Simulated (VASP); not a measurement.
# RuS (R-3m) in VASP: single point with r2SCAN

Aim: the single point of RuS with r2SCAN.

Everything below comes from runs of VASP 6.6.1. Logs are shortened: lines on timing, memory, paths and dates and some standing lists are left out, and cuts for length are marked.

### Step 1. The cell of the first run

Symmetry: R-3m, No. 166, trigonal system. The conventional cell has a = 4.229 Å, b = 4.229 Å, c = 8.409 Å, α = 90.00°, β = 90.00°, γ = 120.00°. Ru (site symmetry -3m) has 6 S at 2.82 Å and 6 Ru at 3.72 Å within 3.8 Å. S (site symmetry -3m) has 6 Ru at 2.82 Å and 6 S at 3.72 Å within 3.8 Å.

### Step 2. Single point, r2SCAN

POSCAR reads:

```
RuS
1.0
    3.7172678400      0.0000000000      0.0000000000
    1.3121365500      3.4779812300      0.0000000000
    1.3121365500      0.9073849900      3.3575351800
Ru S
1 1
Direct
    0.0000000000      0.0000000000      0.0000000000
    0.5000000000      0.5000000000      0.5000000000
```

INCAR.step1 reads:

```
PREC = Accurate
ENCUT = 550
ISMEAR = -1
SIGMA = 0.1
LREAL = F
LASPH = T
NELM = 120
NBANDS = 17
GGA = PE
ALGO = Normal
EDIFF = 1E-5
LWAVE = T
LCHARG = F
GGA_COMPAT = F
```

INCAR.step2 reads:

```
PREC = Accurate
ENCUT = 550
EDIFF = 1E-6
ISMEAR = -1
SIGMA = 0.1
LREAL = F
LASPH = T
NELM = 120
ALGO = Normal
ISIF = 2
LWAVE = F
LCHARG = T
METAGGA = R2SCAN
LMIXTAU = T
LELF = T
LVHAR = T
NBANDS = 17
ISTART = 1
GGA_COMPAT = F
```

KPOINTS reads:

```
Automatic mesh
0
Gamma
  10 10 10
```

Potentials or basis: VASP PAW PBE potentials, release 64 (Ru_pv, S).

Launch:

```console
> cat potpaw_PBE.64/Ru_pv/POTCAR potpaw_PBE.64/S/POTCAR > POTCAR
> cp INCAR.step1 INCAR
> mpirun -np 1 vasp_std > vasp.out
> cp INCAR.step2 INCAR
> mpirun -np 1 vasp_std > vasp.out
```

OUTCAR:

```text
PREC = Accurate
   ENCUT = 550
   EDIFF = 1E-6
   ISMEAR = -1
   LREAL = F
   LASPH = T
   NELM = 120
   ISIF = 2
   METAGGA = R2SCAN
   ISTART = 1

 ion  position               nearest neighbor table
   1  0.000  0.000  0.000-   2 2.82   2 2.82   2 2.82   2 2.82   2 2.82   2 2.82
   2  0.500  0.500  0.500-   1 2.82   1 2.82   1 2.82   1 2.82   1 2.82   1 2.82

  LATTYP: Found a trigonal (rhomboedric) cell.
 ALAT       =     3.7172694725
 COS(alpha) =     0.3529839738

  Lattice vectors:

 A1 = (   3.7172678400,   0.0000000000,   0.0000000000)
 A2 = (   1.3121365500,   3.4779812300,   0.0000000000)
 A3 = (   1.3121365500,   0.9073849900,   3.3575351800)

Analysis of symmetry for initial positions (statically):
=====================================================================
 Subroutine PRICEL returns:
 Original cell was already a primitive cell.

 Routine SETGRP: Setting up the symmetry group for a
 trigonal (rhombohedral) supercell.

 Subroutine GETGRP returns: Found 12 space group operations
 (whereof 12 operations were pure point group operations)
 out of a pool of 12 trial point group operations.

The static configuration has the point symmetry D_3d.

Analysis of symmetry for dynamics (positions and initial velocities):
=====================================================================
 Subroutine PRICEL returns:
 Original cell was already a primitive cell.

 Routine SETGRP: Setting up the symmetry group for a
 trigonal (rhombohedral) supercell.

 Subroutine GETGRP returns: Found 12 space group operations
 (whereof 12 operations were pure point group operations)
 out of a pool of 12 trial point group operations.

The dynamic configuration has the point symmetry D_3d.

 Subroutine INISYM returns: Found 12 space group operations
 (whereof 12 operations are pure point group operations),
 and found     1 'primitive' translations

----------------------------------------------------------------------------------------

                                     Primitive cell

  volume of cell :      43.4082

  direct lattice vectors                    reciprocal lattice vectors
     3.717267840  0.000000000  0.000000000     0.269014783 -0.101491097 -0.077703618
     1.312136550  3.477981230  0.000000000     0.000000000  0.287523116 -0.077704073
     1.312136550  0.907384990  3.357535180     0.000000000  0.000000000  0.297837534

  length of vectors
     3.717267840  3.717264554  3.717269472     0.297837621  0.297837985  0.297837534

  position of ions in fractional coordinates (direct lattice)
     0.000000000  0.000000000  0.000000000
     0.500000000  0.500000000  0.500000000

  ion indices of the primitive-cell ions
   primitive index   ion index
                 1           1
                 2           2

----------------------------------------------------------------------------------------

 KPOINTS: Automatic mesh

Automatic generation of k-mesh.
 Grid dimensions read from file:
 generate k-points for:   10   10   10

 Generating k-lattice:

  Cartesian coordinates                     Fractional coordinates (reciprocal lattice)
     0.026901478 -0.010149110 -0.007770362     0.100000000  0.000000000  0.000000000
     0.000000000  0.028752312 -0.007770407     0.000000000  0.100000000  0.000000000
     0.000000000  0.000000000  0.029783753     0.000000000  0.000000000  0.100000000

  Length of vectors
     0.029783762  0.029783798  0.029783753

  Shift w.r.t. Gamma in fractional coordinates (k-lattice)
     0.000000000  0.000000000  0.000000000

 Subroutine IBZKPT returns following result:
 ===========================================

 Found    116 irreducible k-points:

 Following reciprocal coordinates:
            Coordinates               Weight
  0.000000  0.000000  0.000000      1.000000
  0.100000  0.000000  0.000000      6.000000
  0.200000  0.000000  0.000000      6.000000
  0.300000  0.000000  0.000000      6.000000
  0.400000  0.000000  0.000000      6.000000
  0.500000  0.000000  0.000000      3.000000
[... 16 lines left out ...]
  0.300000  0.300000 -0.000000      6.000000
  0.400000  0.300000 -0.000000     12.000000
 [... further k-points ...]
   k-points           NKPTS =    116   k-points in BZ     NKDIM =    116   number of bands    NBANDS=     17
   number of dos      NEDOS =    301   number of ions     NIONS =      2
   total plane-waves  NPLWV =  21952
   dimension x,y,z NGX =    28 NGY =   28 NGZ =   28
   dimension x,y,z NGXF=    56 NGYF=   56 NGZF=   56
   ions per type =               1   1
   NGX,Y,Z   is equivalent  to a cutoff of  12.52, 12.52, 12.52 a.u.
   NGXF,Y,Z  is equivalent  to a cutoff of  25.04, 25.04, 25.04 a.u.
 SYSTEM =  unknown system
   PREC   = accura    normal or accurate (medium, high low for compatibility)
   ISTART =      1    job   : 0-new  1-cont  2-samecut
   ICHARG =      0    charge: 1-file 2-atom 10-const
   ISPIN  =      1    spin polarized calculation?
   LNONCOLLINEAR =      F non collinear calculations
   LSORBIT =      F    spin-orbit coupling
   LASPH  =      T    aspherical Exc in radial PAW
   ENCUT  =  550.0 eV  40.42 Ry    6.36 a.u.   7.11  7.11  7.11*2*pi/ulx,y,z
   NELM   =    120;   NELMIN=  2; NELMDL=  0     # of ELM steps
   EDIFF  = 0.1E-05   stopping-criterion for ELM
   LREAL  =      F    real-space projection
   EDIFFG = 0.1E-04   stopping-criterion for IOM
   NSW    =      0    number of steps for IOM
   IBRION =     -1    ionic relax: 0-MD 1-quasi-New 2-CG
   NFREE  =      0    steps in history (QN), initial steepest desc. (CG)
   ISIF   =      2    stress and relaxation
   ISYM   =      2    0-nonsym 1-usesym 2-fastsym
   POTIM  = 0.5000    time-step for ionic-motion
   TEBEG  =    0.0;   TEEND  =   0.0 temperature during run
   PSTRESS=    0.0 pullay stress
   NELECT =      20.0000    total number of electrons
   NUPDOWN=      -1.0000    fix difference up-down
   EMIN   =  10.00;   EMAX   =-10.00  energy-range for DOS
   EFERMI =   0.00;   METHOD = LEGACY
   ISMEAR =    -1;   SIGMA  =   0.10  broadening in eV -4-tet -1-fermi 0-gaus
   EFERMI_NEDOS =   21; number of points for ismear=-14 and -15
   IALGO  =     38    algorithm
   IMIX   =      4    mixing-type and parameters
     AMIX     =   0.40;   BMIX     =  1.00
     AMIX_MAG =   1.60;   BMIX_MAG =  1.00
  volume/ion in A,a.u.               =      21.70       146.47
  Fermi-wavevector in a.u.,A,eV,Ry     =   1.264428  2.389423 21.752715  1.598779
  Thomas-Fermi vector in A             =   2.397734
   LORBIT       =      0    0 simple, 1 ext, 2 COOP (PROOUT), +10 PAW based schemes
   METAGGA = R2SCAN    functional components
   LHFCALC =     F    Hartree Fock is set to
   AEXX    =    0.0000 exact exchange contribution
   IVDW    =     0    specifies the selected vdW correction
   LEPSILON=     F    determine dielectric tensor
   LRPA    =     F    only Hartree local field effects (RPA)
 non-spin polarized calculation
  energy-cutoff  :      550.00
  volume of cell :       43.41
 maximum number of plane-waves:      1287
   NGX = 15   NGY = 15   NGZ = 15

 number of electron      20.0000003 magnetization

 Free energy of the ion-electron system (eV)
  ---------------------------------------------------
  ext. energy  EPLUGINS =         0.00000000
  ---------------------------------------------------
  free energy    TOTEN  =       -31.21421165 eV

  energy without entropy =      -31.07858686  energy(sigma->0) =      -31.14639925

 E-fermi :   4.9687     XC(G=0): -10.8975

 val. band max:        4.9678865060   @ k =   0.3000   0.2000   0.0000
 cond. band min:       4.9709911042   @ k =  -0.3000  -0.4000   0.1000
 fundamental gap:      0.0031045982
 Fermi energy:         4.9687330720

 k-point     1 :       0.0000    0.0000    0.0000
  band No.  band energies     occupation
      1     -38.4272      2.00000
      2     -38.4272      2.00000
      3     -38.3301      2.00000
      4      -8.7826      2.00000
      5       3.1399      2.00000
      6       3.1399      2.00000
[... 9 lines left out ...]
     16      15.4903      0.00000
     17      16.3448      0.00000

 k-point     2 :       0.1000    0.0000    0.0000
  band No.  band energies     occupation
      1     -38.4282      2.00000
      2     -38.4272      2.00000
      3     -38.3308      2.00000
      4      -8.7205      2.00000
      5       2.4668      2.00000
      6       2.6656      2.00000
[... 9 lines left out ...]
     16      15.4903      0.00000
     17      16.6633      0.00000

 k-point     3 :       0.2000    0.0000    0.0000
  band No.  band energies     occupation
      1     -38.4307      2.00000
      2     -38.4271      2.00000
      3     -38.3326      2.00000
      4      -8.5499      2.00000
      5       1.4271      2.00000
      6       2.0757      2.00000
[... 9 lines left out ...]
     16      15.4903      0.00000
     17      16.2722      0.00000

 k-point     4 :       0.3000    0.0000    0.0000
  band No.  band energies     occupation
      1     -38.4341      2.00000
      2     -38.4269      2.00000
      3     -38.3347      2.00000
      4      -8.3207      2.00000
      5       0.4603      2.00000
      6       1.6173      2.00000
[... 9 lines left out ...]
     16      15.2180      0.00000
     17      15.5218      0.00000
[... 343 lines left out ...]
      1     -38.4330      2.00000
      2     -38.4287      2.00000
      3     -38.3350      2.00000
      4      -8.2893      2.00000
      5       0.6264      2.00000
      6       1.7247      2.00000
[... 9 lines left out ...]
     16      14.6160      0.00000
     17      15.5602      0.00000

 k-point    23 :       0.3000    0.3000   -0.0000
  band No.  band energies     occupation
      1     -38.4330      2.00000
      2     -38.4306      2.00000
      3     -38.3397      2.00000
      4      -8.1927      2.00000
      5       0.6404      2.00000
      6       1.9964      2.00000
[... 9 lines left out ...]
     16      15.2207      0.00000
     17      16.3644      0.00000

 k-point    24 :       0.4000    0.3000   -0.0000
  band No.  band energies     occupation
      1     -38.4348      2.00000
      2     -38.4309      2.00000
      3     -38.3415      2.00000
      4      -8.0711      2.00000
      5       0.5254      2.00000
      6       1.7064      2.00000
[... 9 lines left out ...]
     16      15.4905      0.00000
     17      16.5652      0.00000

 [... further k-points ...]

------------------------ aborting loop because EDIFF is reached ----------------------------------------

  FORCE on cell =-STRESS in cart. coord.  units (eV):
  Direction    XX          YY          ZZ          XY          YZ          ZX
  --------------------------------------------------------------------------------------
  -------------------------------------------------------------------------------------
  Total       -6.7282237     -7.4967767     -7.7882900      1.0185954      0.5392867      0.7798596
  in kB     -248.3358068   -276.7027648   -287.4623946     37.5959124     19.9048391     28.7842776
  external PRESSURE =    -270.8336554 kB  Pullay stress =       0.0000000 kB

 VOLUME and BASIS-vectors are now :
 -----------------------------------------------------------------------------
  energy-cutoff  :      550.00
  volume of cell :       43.41
      direct lattice vectors                 reciprocal lattice vectors
     3.717267840  0.000000000  0.000000000     0.269014783 -0.101491097 -0.077703618
     1.312136550  3.477981230  0.000000000     0.000000000  0.287523116 -0.077704073
     1.312136550  0.907384990  3.357535180     0.000000000  0.000000000  0.297837534

 POSITION                                       TOTAL-FORCE (eV/Angst)
 -----------------------------------------------------------------------------------
      0.00000      0.00000      0.00000        -0.000000     -0.000000      0.000000
      3.17077      2.19268      1.67877         0.000000      0.000000      0.000000
 -----------------------------------------------------------------------------------
    total drift:                                0.000000      0.000000      0.000000

  FREE ENERGIE OF THE ION-ELECTRON SYSTEM (eV)
  ---------------------------------------------------
  free  energy   TOTEN  =       -31.2142116498 eV

  energy  without entropy=      -31.0785868558  energy(sigma->0) =      -31.14639925
```

It took 4.7 min on 1 thread of Intel Xeon 8481C, shared host; peak memory 0.23 GiB.

What came out:

| Quantity | Value |
| --- | --- |
| Free energy | -31.2142 eV |
| Pressure | -27.1 GPa |
| Band gap on the k mesh | zero (bands 10 and 11 overlap by 1.06 eV) |

Caveat: the cell stands under tension; the PAW data sets were made with another functional, which shifts forces and pressure a little.
